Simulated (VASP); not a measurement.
Set up this calculation in VASP 6.6.1, as the native input.

| Quantity | Value |
| --- | --- |
| Task | single point |
| Functional | PBE |
| Potentials or basis | VASP PAW PBE potentials, release 64 (C, H, Cl) |
| Cutoff | 520 eV |
| k mesh | 1 × 1 × 1 |
| Occupations | fermi-dirac, width 0.05 eV |
| Spin | no spin polarisation |
| Dipole correction | no |
| Further INCAR settings | LREAL = Auto; ALGO = Normal; EDIFF = 1e-07; NBANDS = 70 |

The structure of H7C2Cl lies in POSCAR:

```
H7C2Cl
1.0
    8.8022720000      0.0000000000      0.0000000000
    0.0000000000      8.8022720000      0.0000000000
    0.0000000000      0.0000000000      8.8022720000
C H Cl
8 28 4
Direct
    0.5041183317      0.9470678806      0.1893507895
    0.5793620617      0.2366356082      0.8845879678
    0.1791717345      0.4731589605      0.8488700834
    0.4949228896      0.7105605651      0.6993961493
    1.0180076376      0.8165512535      0.5247109800
    0.3281476111      0.4990578893      0.3468382693
    0.1243273832      0.0177666720      0.9055123327
    0.0679051557      0.2025567398      0.3013436682
    0.6183608478      0.9334367136      0.2368707309
    0.5090291560      0.9299600678      0.0661436823
    0.4635877919      1.0624053190      0.2136718176
    0.4279590534      0.8626374498      0.2401925197
    0.6563931064      0.3343965731      0.8830091560
    0.5931105445      0.1764112605      0.9923031920
    0.6067797536      0.1599589002      0.7902316968
    0.4617819410      0.2763026284      0.8739466119
    0.2154693688      0.3546053326      0.8453782376
    0.0659884690      0.4817091835      0.7977167983
    0.2600033062      0.5421149949      0.7850108415
    0.1755051991      0.5124047717      0.9669697850
    0.4679988816      0.7890578597      0.6064339108
    0.4711458650      0.5940027684      0.6624376534
    0.4274075766      0.7380529965      0.8004374157
    0.6159496910      0.7194533922      0.7260952623
    0.9514141786      0.9206663157      0.5121633017
    1.1075677515      0.8333333334      0.6090585050
    1.0665227746      0.7824684844      0.4153793502
    0.2808701051      0.5916355016      0.2783071908
    0.2922614918      0.3911788163      0.2994181312
    0.2888793129      0.5076910158      0.4649336838
    0.1109319379      0.0644104402      1.0202562472
    0.0811201213     -0.0993233401      0.9013136526
    0.2444249987      0.0224155432      0.8707290927
    0.0947517940      0.2455625500      0.4151382781
    0.1422286178      0.1059931771      0.2746552928
    0.0817243626      0.2915570651      0.2155013741
    0.8952018383      0.6689079021      0.5894652785
    0.5302861601      0.5005507562      0.3381824096
    0.0108439047      0.1305831863      0.7782991244
   -0.1271471071      0.1469315719      0.2980140355
```

One way to write it, as run:

INCAR

```
SYSTEM = H7C2Cl
PREC = Accurate
ENCUT = 520
EDIFF = 1E-7
ISMEAR = -1
SIGMA = 0.05
LREAL = Auto
LASPH = .TRUE.
NELM = 80
ALGO = Normal
ISIF = 2
LWAVE = .FALSE.
LCHARG = .TRUE.
GGA = PE
LELF = .TRUE.
LVHAR = .TRUE.
NBANDS = 70
```

KPOINTS

```
Automatic mesh
0
G
  1 1 1
  0 0 0
```

Potentials or basis: VASP PAW PBE potentials, release 64 (C, H, Cl).

The run is started by

```console
$ cat potpaw_PBE.64/C/POTCAR potpaw_PBE.64/H/POTCAR potpaw_PBE.64/Cl/POTCAR > POTCAR
$ mpirun -np 1 vasp_gam > vasp.out
```

It gave:

The pressure is 0.2 GPa. The largest force is 0.330 eV/Å. The band gap on the k mesh is 5.31 eV.

Caveat: the k points lie up to 0.71 Å⁻¹ apart.

Run time: 62 s on 1 thread of AMD EPYC 9R45 96-Core Processor (Zen 5), on a shared host, peak memory 0.64 GiB.
